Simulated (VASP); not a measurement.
CrSeS: single point with LDA

CrSeS, a slab with vacuum:

```
Cr S Se
1.0
     3.04455    0.00000    0.00000
    -1.52228    2.63666    0.00000
     0.00000    0.00000   30.25767
Cr S Se
1 1 1
Cartesian
  0.0000 1.7578 9.0601
  1.5223 0.8789 10.4742
  1.5223 0.8789 7.4657
```

- Program: VASP 6.6.1
- Task: single point
- Functional: LDA
- Potentials or basis: VASP PAW LDA potentials, release 64 (Cr_pv, S, Se)
- Cutoff: 400 eV
- k mesh: 12 × 12 × 1
- Occupations: fermi-dirac, width 0.02 eV
- Spin: no spin polarisation
- Dipole correction: yes
- Further INCAR settings: ALGO = Normal; EDIFF = 1e-06; NBANDS = 19; NELMDL = -8

The largest force is 0.048 eV/Å and the band gap on the k mesh is 0.98 eV.

Forces in eV/Å, atoms in the order of the input:
```
Cr   0.000  0.000  0.048
S    0.000  0.000 -0.004
Se   0.000  0.000 -0.044
```

Levels at points of the mesh, in eV from the valence-band top:
| k point | band 10 | band 11 | band 12 | band 13 | band 14 | band 15 |
| --- | --- | --- | --- | --- | --- | --- |
| (0.00, 0.00, 0.00) | -0.89 | -0.89 | -0.10 | 3.04 | 3.04 | 3.52 |
| (0.50, 0.00, 0.00) | -1.70 | -0.72 | -0.59 | 1.26 | 1.53 | 3.25 |

Run time: 60 s on 1 thread of Intel(R) Xeon(R) 6975P-C (Granite Rapids) (shared host), peak memory 0.24 GiB.

Spin polarisation is off, so any magnetic state and its effect on volume and gap are missing.
